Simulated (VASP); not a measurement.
Write the native input for VASP 6.6.1 that does the following.

```yaml
Task: single point
Functional: PBEsol
Potentials_or_basis: VASP PAW PBE potentials, release 64 (Co_sv)
Cutoff: 690 eV
k_mesh: 21 × 21 × 10
Occupations: gaussian, width 0.1 eV
Spin: collinear spin, ferromagnetic start
Starting_moments: "[1.79, 1.79] μB"
Dipole_correction: no
Further_INCAR_settings: ALGO = Normal; EDIFF = 1e-06; NBANDS = 28
```

The structure of Co lies in POSCAR:

```
Co
1.0
    2.4804726853      0.0000000000      0.0000000000
   -1.2402363427      2.1481523589      0.0000000000
    0.0000000000      0.0000000000      3.9458758662
Co
2
Direct
    0.3333333333      0.6666666667      0.2500000000
    0.6666666667      0.3333333333      0.7500000000
```

This cell differs from its parent crystal: biaxial strain in the a-b plane: +1.0 %, then relaxed in part.

One way to write it, as run:

INCAR

```
SYSTEM = Co
PREC = Accurate ; ENCUT = 690
EDIFF = 1E-6 ; ISMEAR = 0
SIGMA = 0.1 ; LREAL = .False.
LASPH = .True. ; NELM = 200
ALGO = Normal ; ISIF = 2
LWAVE = .False. ; LCHARG = .True.
ISPIN = 2 ; MAGMOM = 1.79 1.79
LORBIT = 11 ; LMAXMIX = 4
GGA = PS ; LELF = .True.
LVHAR = .True. ; NBANDS = 28
GGA_COMPAT = .False.
```

KPOINTS

```
Automatic mesh
0
Gamma
  21 21 10
  0 0 0
```

Potentials or basis: VASP PAW PBE potentials, release 64 (Co_sv).

Command:

```console
$ cat potpaw_PBE.64/Co_sv/POTCAR > POTCAR
$ mpirun -np 1 vasp_std > vasp.out
```

It gave:

```
Pressure                                              : -4.8 GPa
Net moment                                            : 3.14 μB per cell
Site moments                                          : Co +1.63 μB
Valence electrons inside the program's atomic spheres : Co 15.08
```

Caveat: the cell differs from its parent crystal (biaxial strain in the a-b plane: +1.0 %, then relaxed in part); the stress differs along the axes, from -6 to -1 GPa; the PAW data sets were made with another functional, which shifts forces and pressure a little.

Wall time 4.1 min on 1 thread of Intel(R) Xeon(R) Platinum 8488C (Sapphire Rapids) (shared host), peak memory 0.43 GiB.
